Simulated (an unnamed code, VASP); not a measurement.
# HgTe: VASP beside the unnamed code

INCAR

```
ALGO     = Normal         # electronic algorithm
EDIFF    = 1E-6           # SCF threshold, eV
ENCUT    = 500            # plane-wave cutoff, eV
GGA      = PE             # functional
GGA_COMPAT= F            
ISIF     = 2              # what is computed and relaxed
ISMEAR   = 0              # smearing method
LASPH    = T              # aspherical terms in the spheres
LCHARG   = F              # write CHGCAR
LREAL    = F              # projectors in reciprocal space
LWAVE    = F              # write WAVECAR
NBANDS   = 26             # bands
NELM     = 120            # most SCF steps
PREC     = Accurate       # precision mode
SIGMA    = 0.15           # smearing width, eV
```

The input KPOINTS:

```
k-points
0
Gamma
  10 10 8
```

The input POSCAR:

```
HgTe
1.0
    2.9664296356     -3.4783880534      0.0000000000
    2.9664296356      3.4783880534      0.0000000000
    0.0000000000      0.0000000000      5.8781767382
Hg Te
2 2
Direct
    0.3750679490      0.6249320510      0.7500000000
    0.6249320510      0.3750679490      0.2500000000
    0.7964371145      0.2035628855      0.7500000000
    0.2035628855      0.7964371145      0.2500000000
```

Input for the unnamed code:

```yaml
crystal:
  lattice:
    - [2.9664296356, -3.4783880534, 0.0]
    - [2.9664296356, 3.4783880534, 0.0]
    - [0.0, 0.0, 5.8781767382]
  atoms:
    - { symbol: Hg, position: [0.375067949, 0.624932051, 0.75] }
    - { symbol: Hg, position: [0.624932051, 0.375067949, 0.25] }
    - { symbol: Te, position: [0.7964371145, 0.2035628855, 0.75] }
    - { symbol: Te, position: [0.2035628855, 0.7964371145, 0.25] }
basis:
  ecutwfc: 420
kpoints:
  mp_grid: { grid: [10, 10, 8] }
hamiltonian:
  xc: pbe
scf:
  occupations: { method: gaussian, width: 0.15 }
output:
  forces: true
  stress: true
  eigenvalues: true
  write_density: true
  write_potential: true
  elf: true
  volumetric_format: npy
```

Change from the starting cell: mode 4 (29.2 1/cm) frozen in, largest displacement -0.300 Å.

Alike in both runs: task single point; functional PBE; k mesh 10 × 10 × 8; occupations gaussian, width 0.15 eV; no spin polarisation.

|  | VASP | unnamed code |
| --- | --- | --- |
| version | VASP 6.6.1 | unnamed code |
| potentials or method | VASP PAW PBE potentials, release 64 (Hg, Te) | scalar-relativistic, plane waves, PAW |
| plane-wave cutoff (eV) | 500 | 420 |
| valence electrons in the cell | 36 | 72 |

The unnamed code gave:

```
gap on the k mesh at the Fermi level (eV)                     : none
pressure (GPa)                                                : -0.5
traceless stress, the component that is largest in VASP (GPa) : 0.89
rms of the force components (eV/Å)                            : 0.102
```

Question: Estimate VASP's values.

Answer: gap on the k mesh at the Fermi level (eV): none; pressure (GPa): -0.5; traceless stress, the component that is largest in VASP (GPa): 0.89; rms of the force components (eV/Å): 0.105.

Atom by atom the forces differ by 0.006 eV/Å (rms over components). A gap of «none» marks a metal or a gap that the smearing closes. VASP's potentials hold 36 valence electrons a cell and the unnamed code's 72, so a difference there can come from the potentials and not from the codes.

Neither program's run includes spin-orbit coupling.

Time and hardware:

- unnamed code: 58 s of wall time on 2 threads of an Intel Xeon at 2.5 GHz (Skylake/Cascade Lake), started by `dft run input.yaml --threads 2 --pin off --max-ram 5120MiB --backend cpu --events-out ev --progress --plain --runs-dir out`.

Each run was timed once on a host shared with other jobs, which can slow it. A time includes anything else that the run computed. The unnamed code was a development build.
